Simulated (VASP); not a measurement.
## Ca: single point with r2SCAN

Ca:

```xyz
1
Lattice="-2.2119 2.2119 2.2119 2.2119 -2.2119 2.2119 2.2119 2.2119 -2.2119" Properties=species:S:1:pos:R:3 pbc="T T T"
Ca    0.0000    0.0000    0.0000
```

This isn't the form of Ca at room conditions, which is fcc.

```json
{
 "Program": "VASP 6.6.1",
 "Task": "single point",
 "Functional": "r2SCAN",
 "Potentials or basis": "VASP PAW PBE potentials, release 64 (Ca_sv)",
 "Cutoff": "520 eV",
 "k mesh": "14 × 14 × 14",
 "Occupations": "gaussian, width 0.1 eV",
 "Spin": "no spin polarisation",
 "Dipole correction": "no",
 "Further INCAR settings": "ALGO = Normal; EDIFF = 1e-06; NBANDS = 11"
}
```

- Pressure: 0.1 GPa
- Band gap on the k mesh: zero (bands 5 and 6 overlap by 0.41 eV)

Levels at points of the mesh, in eV from the Fermi level:
| k point | band 1 | band 2 | band 3 | band 4 | band 5 | band 6 | band 7 | band 8 | band 9 | band 10 |
| --- | --- | --- | --- | --- | --- | --- | --- | --- | --- | --- |
| (0.00, 0.00, 0.00) | -43.90 | -23.92 | -23.92 | -23.92 | -4.28 | 2.63 | 2.63 | 2.63 | 3.70 | 3.70 |
| (0.50, 0.00, 0.00) | -43.88 | -24.06 | -23.97 | -23.92 | -0.85 | -0.16 | 1.60 | 3.61 | 3.98 | 4.75 |
| (0.50, 0.50, 0.50) | -43.87 | -24.02 | -24.02 | -24.02 | 0.16 | 0.16 | 4.08 | 4.08 | 4.08 | 4.52 |

It took 120 s on 1 thread of Intel(R) Xeon(R) 6975P-C (Granite Rapids) (shared host), peak memory 0.19 GiB.

Caveat: the PAW data sets were made with another functional, which shifts forces and pressure a little.
